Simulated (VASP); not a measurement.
# HBr (P1) in VASP: further runs, part 2 of 2

VASP 6.6.1. The steps go on from the part before.

## (3) Single point, LDA

INCAR reads:

```
SYSTEM = HBr
  ALGO = Normal
  EDIFF = 1E-6
  ENCUT = 400
  GGA_COMPAT = .FALSE.
  ISIF = 2
  ISMEAR = -1
  LASPH = .TRUE.
  LCHARG = .FALSE.
  LREAL = .FALSE.
  LWAVE = .FALSE.
  NBANDS = 16
  NELM = 120
  PREC = Accurate
  SIGMA = 0.08
```

KPOINTS reads:

```
k-points
0
G
  5 5 4
  0 0 0
```

POSCAR reads:

```
HBr
1.0
    3.0600000000     -2.7200000000      0.0000000000
    3.0600000000      2.7200000000      0.0000000000
    0.0000000000      0.0000000000      5.6140000000
H Br
2 2
Direct
    0.9716595180      0.0495705474      0.1833811899
    0.0626174224      0.9061773489      0.7069713217
    0.7505192810      0.2482075163      0.0019873530
    0.2490484069      0.7523506127      0.4976045600
```

Potentials or basis: VASP PAW LDA potentials, release 64 (H, Br).

Command:

```bash
$ cat potpaw_LDA.64/H/POTCAR potpaw_LDA.64/Br/POTCAR > POTCAR
$ mpirun -np 1 vasp_std > vasp.out
```

OUTCAR:

```text
SYSTEM = HBr
   EDIFF = 1E-6
   ENCUT = 400
   ISIF = 2
   ISMEAR = -1
   LASPH = .TRUE.
   LREAL = .FALSE.
   NELM = 120
   PREC = Accurate

 ion  position               nearest neighbor table
   1  0.972  0.050  0.183-   3 1.53
   2  0.063  0.906  0.707-   4 1.50
   3  0.751  0.248  0.002-   1 1.53
   4  0.249  0.752  0.498-   2 1.50

  LATTYP: Found a base centered orthorhombic cell.
 ALAT       =     5.4400000000
 B/A-ratio  =     1.1250000000
 C/A-ratio  =     1.0319852941

  Lattice vectors:

 A1 = (  -3.0600000000,  -2.7200000000,   0.0000000000)
 A2 = (   3.0600000000,  -2.7200000000,   0.0000000000)
 A3 = (   0.0000000000,   0.0000000000,   5.6140000000)

Analysis of symmetry for initial positions (statically):
=====================================================================
 Subroutine PRICEL returns:
 Original cell was already a primitive cell.

 Routine SETGRP: Setting up the symmetry group for a
 base centered orthorhombic supercell.

 Subroutine GETGRP returns: Found  1 space group operations
 (whereof  1 operations were pure point group operations)
 out of a pool of  8 trial point group operations.

The static configuration has the point symmetry C_1 .

Analysis of symmetry for dynamics (positions and initial velocities):
=====================================================================
 Subroutine PRICEL returns:
 Original cell was already a primitive cell.

 Routine SETGRP: Setting up the symmetry group for a
 base centered orthorhombic supercell.

 Subroutine GETGRP returns: Found  1 space group operations
 (whereof  1 operations were pure point group operations)
 out of a pool of  8 trial point group operations.

The dynamic configuration has the point symmetry C_1 .

 Subroutine INISYM returns: Found  1 space group operations
 (whereof  1 operations are pure point group operations),
 and found     1 'primitive' translations

----------------------------------------------------------------------------------------

                                     Primitive cell

  volume of cell :      93.4529

  direct lattice vectors                    reciprocal lattice vectors
     3.060000000 -2.720000000  0.000000000     0.163398693 -0.183823529  0.000000000
     3.060000000  2.720000000  0.000000000     0.163398693  0.183823529  0.000000000
     0.000000000  0.000000000  5.614000000     0.000000000  0.000000000  0.178126113

  length of vectors
     4.094142157  4.094142157  5.614000000     0.245947602  0.245947602  0.178126113

  position of ions in fractional coordinates (direct lattice)
     0.971659518  0.049570547  0.183381190
     0.062617422  0.906177349  0.706971322
     0.750519281  0.248207516  0.001987353
     0.249048407  0.752350613  0.497604560

  ion indices of the primitive-cell ions
   primitive index   ion index
                 1           1
                 2           2
                 3           3
                 4           4

----------------------------------------------------------------------------------------

 KPOINTS: k-points

Automatic generation of k-mesh.
 Grid dimensions read from file:
 generate k-points for:    5    5    4

 Generating k-lattice:

  Cartesian coordinates                     Fractional coordinates (reciprocal lattice)
     0.032679739 -0.036764706  0.000000000     0.200000000 -0.000000000  0.000000000
     0.032679739  0.036764706  0.000000000    -0.000000000  0.200000000  0.000000000
     0.000000000  0.000000000  0.044531528     0.000000000  0.000000000  0.250000000

  Length of vectors
     0.049189520  0.049189520  0.044531528

  Shift w.r.t. Gamma in fractional coordinates (k-lattice)
     0.000000000  0.000000000  0.000000000

 Subroutine IBZKPT returns following result:
 ===========================================

 Found     51 irreducible k-points:

 Following reciprocal coordinates:
            Coordinates               Weight
  0.000000  0.000000  0.000000      1.000000
  0.200000 -0.000000  0.000000      2.000000
  0.000000 -0.200000  0.000000      2.000000
  0.400000 -0.000000  0.000000      2.000000
  0.000000 -0.400000  0.000000      2.000000
  0.200000  0.200000  0.000000      2.000000
[... 16 lines left out ...]
  0.200000  0.200000  0.250000      2.000000
 -0.200000 -0.200000  0.250000      2.000000
 [... further k-points ...]
   k-points           NKPTS =     51   k-points in BZ     NKDIM =     51   number of bands    NBANDS=     16
   number of dos      NEDOS =    301   number of ions     NIONS =      4
   total plane-waves  NPLWV =  31360
   dimension x,y,z NGX =    28 NGY =   28 NGZ =   40
   dimension x,y,z NGXF=    56 NGYF=   56 NGZF=   80
   ions per type =               2   2
   NGX,Y,Z   is equivalent  to a cutoff of  11.37, 11.37, 11.85 a.u.
   NGXF,Y,Z  is equivalent  to a cutoff of  22.74, 22.74, 23.69 a.u.
 SYSTEM =  HBr
   PREC   = accura    normal or accurate (medium, high low for compatibility)
   ISTART =      0    job   : 0-new  1-cont  2-samecut
   ICHARG =      2    charge: 1-file 2-atom 10-const
   ISPIN  =      1    spin polarized calculation?
   LNONCOLLINEAR =      F non collinear calculations
   LSORBIT =      F    spin-orbit coupling
   LASPH  =      T    aspherical Exc in radial PAW
   ENCUT  =  400.0 eV  29.40 Ry    5.42 a.u.   6.68  6.68  9.16*2*pi/ulx,y,z
   NELM   =    120;   NELMIN=  2; NELMDL= -5     # of ELM steps
   EDIFF  = 0.1E-05   stopping-criterion for ELM
   LREAL  =      F    real-space projection
   EDIFFG = 0.1E-04   stopping-criterion for IOM
   NSW    =      0    number of steps for IOM
   IBRION =     -1    ionic relax: 0-MD 1-quasi-New 2-CG
   NFREE  =      0    steps in history (QN), initial steepest desc. (CG)
   ISIF   =      2    stress and relaxation
   ISYM   =      2    0-nonsym 1-usesym 2-fastsym
   POTIM  = 0.5000    time-step for ionic-motion
   TEBEG  =    0.0;   TEEND  =   0.0 temperature during run
   PSTRESS=    0.0 pullay stress
   NELECT =      16.0000    total number of electrons
   NUPDOWN=      -1.0000    fix difference up-down
   EMIN   =  10.00;   EMAX   =-10.00  energy-range for DOS
   EFERMI =   0.00;   METHOD = LEGACY
   ISMEAR =    -1;   SIGMA  =   0.08  broadening in eV -4-tet -1-fermi 0-gaus
   EFERMI_NEDOS =   21; number of points for ismear=-14 and -15
   IALGO  =     38    algorithm
   IMIX   =      4    mixing-type and parameters
     AMIX     =   0.40;   BMIX     =  1.00
     AMIX_MAG =   1.60;   BMIX_MAG =  1.00
  volume/ion in A,a.u.               =      23.36       157.66
  Fermi-wavevector in a.u.,A,eV,Ry     =   0.909042  1.717840 11.243273  0.826357
  Thomas-Fermi vector in A             =   2.033040
   LORBIT       =      0    0 simple, 1 ext, 2 COOP (PROOUT), +10 PAW based schemes
   GGA     = CA    functional components
   LHFCALC =     F    Hartree Fock is set to
   AEXX    =    0.0000 exact exchange contribution
   IVDW    =     0    specifies the selected vdW correction
   LEPSILON=     F    determine dielectric tensor
   LRPA    =     F    only Hartree local field effects (RPA)
 non-spin polarized calculation
  energy-cutoff  :      400.00
  volume of cell :       93.45
 maximum number of plane-waves:      1709
   NGX = 13   NGY = 13   NGZ = 19

 number of electron      15.9999999 magnetization

 Free energy of the ion-electron system (eV)
  ---------------------------------------------------
  ext. energy  EPLUGINS =         0.00000000
  ---------------------------------------------------
  free energy    TOTEN  =       -11.97035369 eV

  energy without entropy =      -11.97035369  energy(sigma->0) =      -11.97035369

 E-fermi :  -0.3403     XC(G=0):  -7.6570

 val. band max:       -1.9975749042   @ k =   0.0000   0.0000   0.0000
 cond. band min:       1.8576910621   @ k =   0.0000   0.0000   0.0000
 fundamental gap:      3.8552659663
 Fermi energy:        -0.3402576793

 k-point     1 :       0.0000    0.0000    0.0000
  band No.  band energies     occupation
      1     -16.1074      2.00000
      2     -15.4934      2.00000
      3      -6.7024      2.00000
      4      -5.7274      2.00000
      5      -2.6190      2.00000
      6      -2.5518      2.00000
[... 433 lines left out ...]
      3      -6.4534      2.00000
      4      -5.9741      2.00000
      5      -3.2292      2.00000
      6      -2.9934      2.00000
[... 8 lines left out ...]
     15       8.7117      0.00000
     16       9.3023      0.00000

 [... further k-points ...]

------------------------ aborting loop because EDIFF is reached ----------------------------------------

  FORCE on cell =-STRESS in cart. coord.  units (eV):
  Direction    XX          YY          ZZ          XY          YZ          ZX
  --------------------------------------------------------------------------------------
  -------------------------------------------------------------------------------------
  Total       -0.5920138     -2.2974811     -2.4820079      0.0762620      0.3521561      0.0206284
  in kB      -10.1496170    -39.3885327    -42.5521013      1.3074521      6.0374428      0.3536581
  external PRESSURE =     -30.6967503 kB  Pullay stress =       0.0000000 kB

 VOLUME and BASIS-vectors are now :
 -----------------------------------------------------------------------------
  energy-cutoff  :      400.00
  volume of cell :       93.45
      direct lattice vectors                 reciprocal lattice vectors
     3.060000000 -2.720000000  0.000000000     0.163398693 -0.183823529  0.000000000
     3.060000000  2.720000000  0.000000000     0.163398693  0.183823529  0.000000000
     0.000000000  0.000000000  5.614000000     0.000000000  0.000000000  0.178126113

 POSITION                                       TOTAL-FORCE (eV/Angst)
 -----------------------------------------------------------------------------------
      3.12496     -2.50808      1.02950        -0.065499      0.691625     -0.407650
      2.96451      2.29448      3.96894         0.067589     -0.120590     -0.443848
      3.05610     -1.36629      0.01116         0.038293     -0.944787      0.504899
      3.06428      1.36898      2.79355        -0.040383      0.373752      0.346600
 -----------------------------------------------------------------------------------
    total drift:                                0.000056      0.000251      0.000172

  FREE ENERGIE OF THE ION-ELECTRON SYSTEM (eV)
  ---------------------------------------------------
  free  energy   TOTEN  =       -11.9703536909 eV

  energy  without entropy=      -11.9703536908  energy(sigma->0) =      -11.97035369
```

stdout:

```text
POSCAR found type information on POSCAR H Br
 POSCAR found :  2 types and       4 ions
 scaLAPACK will be used
 LDA part: xc-table for (Slater(with rela. corr.)+CA(PZ))
 , standard interpolation
 POSCAR, INCAR and KPOINTS ok, starting setup
 FFT: planning ... GRIDC
 FFT: planning ... GRID_SOFT
 FFT: planning ... GRID
 WAVECAR not read
 entering main loop
```

Wall time 43 s (1 thread of Intel Xeon 8481C, shared host); peak memory 0.18 GiB.

Results:

- Free energy: -11.9704 eV
- Pressure: -3.1 GPa
- Largest force: 1.072 eV/Å
- Band gap on the k mesh: 3.86 eV

Forces in eV/Å, atoms in the order of the input:
```
H   -0.065  0.692 -0.408
H    0.068 -0.121 -0.444
Br   0.038 -0.945  0.505
Br  -0.040  0.374  0.347
```

Caveat: the cell stands under tension; forces of over 1 eV/Å act on the atoms, so gaps and moduli don't describe the material at rest.
